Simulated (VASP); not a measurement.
Runs of VASP 6.6.1 on Nb. The structure is that of space group Im-3m (No. 229), or close to it. The cells are those of the table. The cell was generated, and may not be a known phase.

```tsv
task	cell	k mesh	cutoff (eV)	gap on the mesh (eV)	pressure (GPa)	relaxed volume (Å³/atom)
relaxation of cell and atoms	relaxed from a = 2.869 Å, angles 109.5°, 1 atom	24 × 24 × 24	600	none	0.0	(a)
single point	a = 2.866 Å, angles 109.5°, 1 atom	24 × 24 × 24	520	none	-0.3	-
single point	a = 2.868, b = 2.868, c = 2.871 Å, angles 109.5, 109.5, 109.4°, 1 atom	8 × 8 × 8	520	none	-0.3	-
relaxation of cell and atoms	relaxed from a = 2.852, b = 2.852, c = 2.768 Å, angles 108.1, 108.1, 108.3°, 1 atom	8 × 8 × 8	600	none	0.1	18.14
```

Alike in all rows: level PBE; potentials or basis VASP PAW PBE potentials, release 64 (Nb_sv); no spin polarisation; smearing gaussian 0.1 eV.

Task: Fill in the values left out.

Result: (a) 18.10.

A k mesh can miss the band edges, and the runs leave out spin-orbit coupling on Nb.

A gap of «none» marks levels without a gap at the run's occupations.

Wall times: PBE single point (2 runs), 26 to 90 s each; PBE cell relaxation (2 runs), 61 to 78 s each. They ran on one MPI rank of Intel Xeon Platinum 8488C (Sapphire Rapids). Launch command: `mpirun -np 1 vasp_std > vasp.out`. This isn't a like-for-like benchmark. The hosts were shared with other jobs.
